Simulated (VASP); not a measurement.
# I (I4_1/amd) in VASP: single point with LDA

Aim: the single point of I with LDA.

Program: VASP 6.6.1. These are calculated values, not measurements. Logs are shortened: lines on timing, memory, paths and dates and some standing lists are left out, and cuts for length are marked.

### Step 1. The cell of the first run

The structure is tetragonal, space group I4_1/amd (No. 141). Conventional cell: a = 5.712 Å, b = 5.712 Å, c = 2.895 Å, α = 90.00°, β = 90.00°, γ = 90.00°. I (site symmetry -4m2) has 10 I at 2.89 to 3.59 Å within 3.8 Å.

### Step 2. Single point, LDA

The input, INCAR:

```
SYSTEM = I
  PREC = Accurate
  ENCUT = 520
  EDIFF = 1E-7
  ISMEAR = -1
  SIGMA = 0.05
  LREAL = .False.
  LASPH = .True.
  NELM = 100
  ALGO = Normal
  ISIF = 2
  LWAVE = .False.
  LCHARG = .False.
  GGA = CA
  NBANDS = 14
```

The input, KPOINTS:

```
Automatic mesh
0
Gamma
  14 14 14
  0 0 0
```

The input, POSCAR:

```
I
1.0
   -2.8561954681      2.8561954681      1.4474602462
    2.8561954681     -2.8561954681      1.4474602462
    2.8561954681      2.8561954681     -1.4474602462
I
2
Direct
   -0.3750000000     -0.1250000000     -0.2500000000
    0.3750000000      0.1250000000      0.2500000000
```

Potentials or basis: VASP PAW LDA potentials, release 64 (I).

The run is started by

```
$ cat potpaw_LDA.64/I/POTCAR > POTCAR
$ mpirun -np 1 vasp_std > vasp.out
```

OUTCAR:

```text
SYSTEM = I
   PREC = Accurate
   ENCUT = 520
   EDIFF = 1E-7
   ISMEAR = -1
   LREAL = .False.
   LASPH = .True.
   NELM = 100
   ISIF = 2
   GGA = CA

 ion  position               nearest neighbor table
   1  0.625  0.875  0.750-   2 2.95   2 2.95   2 2.95   2 2.95
   2  0.375  0.125  0.250-   1 2.95   1 2.95   1 2.95   1 2.95

  LATTYP: Found a body centered tetragonal cell.
 ALAT       =     5.7123909362
 C/A-ratio  =     0.5067791271

  Lattice vectors:

 A1 = (  -2.8561954681,   2.8561954681,   1.4474602462)
 A2 = (   2.8561954681,  -2.8561954681,   1.4474602462)
 A3 = (   2.8561954681,   2.8561954681,  -1.4474602462)

Analysis of symmetry for initial positions (statically):
=====================================================================
 Subroutine PRICEL returns:
 Original cell was already a primitive cell.

 Routine SETGRP: Setting up the symmetry group for a
 body centered tetragonal supercell.

 Subroutine GETGRP returns: Found 16 space group operations
 (whereof  4 operations were pure point group operations)
 out of a pool of 16 trial point group operations.

The static configuration has the point symmetry C_2h.
 The point group associated with its full space group is D_4h.

Analysis of symmetry for dynamics (positions and initial velocities):
=====================================================================
 Subroutine PRICEL returns:
 Original cell was already a primitive cell.

 Routine SETGRP: Setting up the symmetry group for a
 body centered tetragonal supercell.

 Subroutine GETGRP returns: Found 16 space group operations
 (whereof  4 operations were pure point group operations)
 out of a pool of 16 trial point group operations.

The dynamic configuration has the point symmetry C_2h.
 The point group associated with its full space group is D_4h.

 Subroutine INISYM returns: Found 16 space group operations
 (whereof  4 operations are pure point group operations),
 and found     1 'primitive' translations

----------------------------------------------------------------------------------------

                                     Primitive cell

  volume of cell :      47.2327

  direct lattice vectors                    reciprocal lattice vectors
    -2.856195468  2.856195468  1.447460246     0.000000000  0.175058047  0.345432630
     2.856195468 -2.856195468  1.447460246     0.175058047  0.000000000  0.345432630
     2.856195468  2.856195468 -1.447460246     0.175058047  0.175058047  0.000000000

  length of vectors
     4.290786206  4.290786206  4.290786206     0.387258340  0.387258340  0.247569464

  position of ions in fractional coordinates (direct lattice)
     0.625000000  0.875000000  0.750000000
     0.375000000  0.125000000  0.250000000

  ion indices of the primitive-cell ions
   primitive index   ion index
                 1           1
                 2           2

----------------------------------------------------------------------------------------

 KPOINTS: Automatic mesh

Automatic generation of k-mesh.
 Grid dimensions read from file:
 generate k-points for:   14   14   14

 Generating k-lattice:

  Cartesian coordinates                     Fractional coordinates (reciprocal lattice)
     0.000000000  0.012504146  0.024673759     0.071428571  0.000000000 -0.000000000
     0.012504146  0.000000000  0.024673759     0.000000000  0.071428571 -0.000000000
     0.012504146  0.012504146  0.000000000     0.000000000  0.000000000  0.071428571

  Length of vectors
     0.027661310  0.027661310  0.017683533

  Shift w.r.t. Gamma in fractional coordinates (k-lattice)
     0.000000000  0.000000000  0.000000000

 Subroutine IBZKPT returns following result:
 ===========================================

 Found    244 irreducible k-points:

 Following reciprocal coordinates:
            Coordinates               Weight
  0.000000  0.000000  0.000000      1.000000
  0.071429  0.000000  0.000000      8.000000
  0.142857 -0.000000  0.000000      8.000000
  0.214286 -0.000000  0.000000      8.000000
  0.285714  0.000000  0.000000      8.000000
  0.357143 -0.000000  0.000000      8.000000
[... 16 lines left out ...]
  0.214286  0.142857  0.000000     16.000000
  0.285714  0.142857  0.000000     16.000000
 [... further k-points ...]
   k-points           NKPTS =    244   k-points in BZ     NKDIM =    244   number of bands    NBANDS=     14
   number of dos      NEDOS =    301   number of ions     NIONS =      2
   total plane-waves  NPLWV =  32768
   dimension x,y,z NGX =    32 NGY =   32 NGZ =   32
   dimension x,y,z NGXF=    64 NGYF=   64 NGZF=   64
   ions per type =               2
   NGX,Y,Z   is equivalent  to a cutoff of  12.40, 12.40, 12.40 a.u.
   NGXF,Y,Z  is equivalent  to a cutoff of  24.80, 24.80, 24.80 a.u.
 SYSTEM =  I
   PREC   = accura    normal or accurate (medium, high low for compatibility)
   ISTART =      0    job   : 0-new  1-cont  2-samecut
   ICHARG =      2    charge: 1-file 2-atom 10-const
   ISPIN  =      1    spin polarized calculation?
   LNONCOLLINEAR =      F non collinear calculations
   LSORBIT =      F    spin-orbit coupling
   LASPH  =      T    aspherical Exc in radial PAW
   ENCUT  =  520.0 eV  38.22 Ry    6.18 a.u.   7.98  7.98  7.98*2*pi/ulx,y,z
   NELM   =    100;   NELMIN=  2; NELMDL= -5     # of ELM steps
   EDIFF  = 0.1E-06   stopping-criterion for ELM
   LREAL  =      F    real-space projection
   EDIFFG = 0.1E-05   stopping-criterion for IOM
   NSW    =      0    number of steps for IOM
   IBRION =     -1    ionic relax: 0-MD 1-quasi-New 2-CG
   NFREE  =      0    steps in history (QN), initial steepest desc. (CG)
   ISIF   =      2    stress and relaxation
   ISYM   =      2    0-nonsym 1-usesym 2-fastsym
   POTIM  = 0.5000    time-step for ionic-motion
   TEBEG  =    0.0;   TEEND  =   0.0 temperature during run
   PSTRESS=    0.0 pullay stress
   NELECT =      14.0000    total number of electrons
   NUPDOWN=      -1.0000    fix difference up-down
   EMIN   =  10.00;   EMAX   =-10.00  energy-range for DOS
   EFERMI =   0.00;   METHOD = LEGACY
   ISMEAR =    -1;   SIGMA  =   0.05  broadening in eV -4-tet -1-fermi 0-gaus
   EFERMI_NEDOS =   21; number of points for ismear=-14 and -15
   IALGO  =     38    algorithm
   IMIX   =      4    mixing-type and parameters
     AMIX     =   0.40;   BMIX     =  1.00
     AMIX_MAG =   1.60;   BMIX_MAG =  1.00
  volume/ion in A,a.u.               =      23.62       159.37
  Fermi-wavevector in a.u.,A,eV,Ry     =   1.091533  2.062697 16.210570  1.191443
  Thomas-Fermi vector in A             =   2.227780
   LORBIT       =      0    0 simple, 1 ext, 2 COOP (PROOUT), +10 PAW based schemes
   GGA     = CA    functional components
   LHFCALC =     F    Hartree Fock is set to
   AEXX    =    0.0000 exact exchange contribution
   IVDW    =     0    specifies the selected vdW correction
   LEPSILON=     F    determine dielectric tensor
   LRPA    =     F    only Hartree local field effects (RPA)
 non-spin polarized calculation
  energy-cutoff  :      520.00
  volume of cell :       47.23
 maximum number of plane-waves:      1296
   NGX = 15   NGY = 15   NGZ = 15

 number of electron      14.0000002 magnetization

 Free energy of the ion-electron system (eV)
  ---------------------------------------------------
  ext. energy  EPLUGINS =         0.00000000
  ---------------------------------------------------
  free energy    TOTEN  =        -1.52094950 eV

  energy without entropy =       -1.50984818  energy(sigma->0) =       -1.51539884

 E-fermi :  10.9916     XC(G=0): -11.0478

 val. band max:       10.9878292100   @ k =  -0.2143  -0.3571   0.0714
 cond. band min:      10.9930139350   @ k =  -0.3571  -0.4286   0.1429
 fundamental gap:      0.0051847250
 Fermi energy:        10.9916206143

 k-point     1 :       0.0000    0.0000    0.0000
  band No.  band energies     occupation
      1      -6.7575      2.00000
      2      -1.8345      2.00000
      3       4.0744      2.00000
      4       4.0744      2.00000
      5      11.0991      0.20893
      6      11.0991      0.20893
      7      11.6109      0.00001
      8      12.8073      0.00000
      9      12.9269      0.00000
     10      16.8702      0.00000
     11      17.5308      0.00000
     12      19.3611      0.00000
     13      19.7498      0.00000
     14      21.6101      0.00000

 k-point     2 :       0.0714    0.0000    0.0000
  band No.  band energies     occupation
      1      -6.6521      2.00000
      2      -1.8156      2.00000
      3       4.1117      2.00000
      4       4.2541      2.00000
      5      10.8557      1.87613
      6      11.1451      0.08870
      7      11.7758      0.00000
      8      12.0535      0.00000
      9      12.0983      0.00000
     10      16.9983      0.00000
     11      17.7748      0.00000
     12      19.6504      0.00000
     13      19.7172      0.00000
     14      20.3094      0.00000

 k-point     3 :       0.1429   -0.0000    0.0000
  band No.  band energies     occupation
      1      -6.3383      2.00000
      2      -1.7498      2.00000
      3       4.2257      2.00000
      4       4.7683      2.00000
      5       9.8964      2.00000
      6      10.4129      1.99998
      7      10.7869      1.96721
      8      11.2439      0.01280
      9      12.2638      0.00000
     10      17.1848      0.00000
     11      17.8142      0.00000
     12      17.9583      0.00000
     13      19.1152      0.00000
     14      22.1947      0.00000
[... 324 lines left out ...]
 k-point    23 :       0.2143    0.1429    0.0000
  band No.  band energies     occupation
      1      -4.5100      2.00000
      2      -0.9205      2.00000
      3       4.6051      2.00000
      4       5.1647      2.00000
      5       5.8551      2.00000
      6       6.4961      2.00000
      7      10.2740      2.00000
      8      10.4292      1.99997
      9      14.2318      0.00000
     10      15.0061      0.00000
     11      15.5001      0.00000
     12      20.0750      0.00000
     13      20.6038      0.00000
     14      22.2951      0.00000

 k-point    24 :       0.2857    0.1429    0.0000
  band No.  band energies     occupation
      1      -3.6854      2.00000
      2      -0.9082      2.00000
      3       3.4008      2.00000
      4       4.2828      2.00000
      5       5.9409      2.00000
      6       7.1625      2.00000
      7      10.1431      2.00000
      8      10.1787      2.00000
      9      14.3666      0.00000
     10      15.2900      0.00000
     11      16.5593      0.00000
     12      18.9702      0.00000
     13      20.5320      0.00000
     14      21.7610      0.00000

 [... further k-points ...]

------------------------ aborting loop because EDIFF is reached ----------------------------------------

  FORCE on cell =-STRESS in cart. coord.  units (eV):
  Direction    XX          YY          ZZ          XY          YZ          ZX
  --------------------------------------------------------------------------------------
  -------------------------------------------------------------------------------------
  Total       10.3373755     10.3373755     10.3416029     -0.0000000      0.0000000     -0.0000000
  in kB      350.6536669    350.6536669    350.7970673     -0.0000000      0.0000000     -0.0000000
  external PRESSURE =     350.7014670 kB  Pullay stress =       0.0000000 kB

 VOLUME and BASIS-vectors are now :
 -----------------------------------------------------------------------------
  energy-cutoff  :      520.00
  volume of cell :       47.23
      direct lattice vectors                 reciprocal lattice vectors
    -2.856195468  2.856195468  1.447460246     0.000000000  0.175058047  0.345432630
     2.856195468 -2.856195468  1.447460246     0.175058047  0.000000000  0.345432630
     2.856195468  2.856195468 -1.447460246     0.175058047  0.175058047  0.000000000

 POSITION                                       TOTAL-FORCE (eV/Angst)
 -----------------------------------------------------------------------------------
      2.85620      1.42810      1.08560         0.000000      0.000000      0.000000
      0.00000      1.42810      0.36187        -0.000000     -0.000000     -0.000000
 -----------------------------------------------------------------------------------
    total drift:                                0.000000     -0.000000      0.000000

  FREE ENERGIE OF THE ION-ELECTRON SYSTEM (eV)
  ---------------------------------------------------
  free  energy   TOTEN  =        -1.5209495005 eV

  energy  without entropy=       -1.5098481842  energy(sigma->0) =       -1.51539884
```

Run time: 48 s. Hardware: 1 thread of Intel Xeon 8481C, shared host; peak memory 0.25 GiB.

Results:

```
Free energy            : -1.5209 eV
Pressure               : 35.1 GPa
Band gap on the k mesh : zero (bands 7 and 8 overlap by 4.73 eV)
```

Caveat: the cell stands under pressure; spin-orbit coupling is left out, which moves the levels of the heavy elements.
